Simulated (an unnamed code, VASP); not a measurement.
**MnH4: VASP beside the unnamed code**

```xyz
5
Lattice="3.4525 0.0000 0.0000 -1.7263 2.9900 0.0000 0.0000 0.0000 2.8007" Properties=species:S:1:pos:R:3 pbc="T T T"
Mn    1.7263    0.9967    1.4003
H    -0.8143    2.4635    1.4003
H     0.0000    1.0530    1.4003
H     0.8143    2.4635    1.4003
H     0.0000    0.0000    0.0000
```

Alike in both runs: functional PBE; k mesh 3 × 3 × 4; occupations gaussian, width 0.15 eV; collinear spin.

The unnamed code relaxed the structure, and its values are those at the end. VASP's run is a single point on that final structure, the one shown.

|  | VASP | unnamed code |
| --- | --- | --- |
| version | VASP 6.6.1 | unnamed code |
| potentials or method | VASP PAW PBE potentials, release 64 (Mn_pv, H) | scalar-relativistic, plane waves, PAW |
| plane-wave cutoff (eV) | 500 | 420 |
| valence electrons in the cell | 17 | 19 |

The unnamed code gave:

* gap on the k mesh at the Fermi level (eV): none
* pressure (GPa): -0.6
* rms of the force components (eV/Å): 0.000
* net moment per atom (μB): 0.53
* size of the moment on the site where the two differ most (μB): 2.19

Estimate VASP's values.

gap on the k mesh at the Fermi level (eV): none; pressure (GPa): -0.9; rms of the force components (eV/Å): 0.004; net moment per atom (μB): 0.53; size of the moment on the site where the two differ most (μB): 2.76.

Site moments also hang on the region over which each program counts them. A gap of «none» marks a metal or a gap that the smearing closes. VASP's potentials hold 17 valence electrons a cell and the unnamed code's 19, so a difference there can come from the potentials and not from the codes.

The k mesh is coarse, so the values compare programs but aren't converged.

Run times:

|  | VASP | unnamed code |
| --- | --- | --- |
| wall time | not given | 12 s |
| run on | 1 core | 1 thread |
| processor | Intel Xeon 8259CL | Intel Xeon Platinum 8488C (Sapphire Rapids) |
| launch command | `mpirun -np 1 vasp_std > vasp.out` | `dft run input.yaml --threads 1 --pin off --max-ram 2560MiB --backend cpu --events-out ev --progress --plain --runs-dir out` |

Each run was timed once on a shared host, so it is rough. The unnamed code's time covers its whole relaxation, of 8 steps. The unnamed code was a development build.
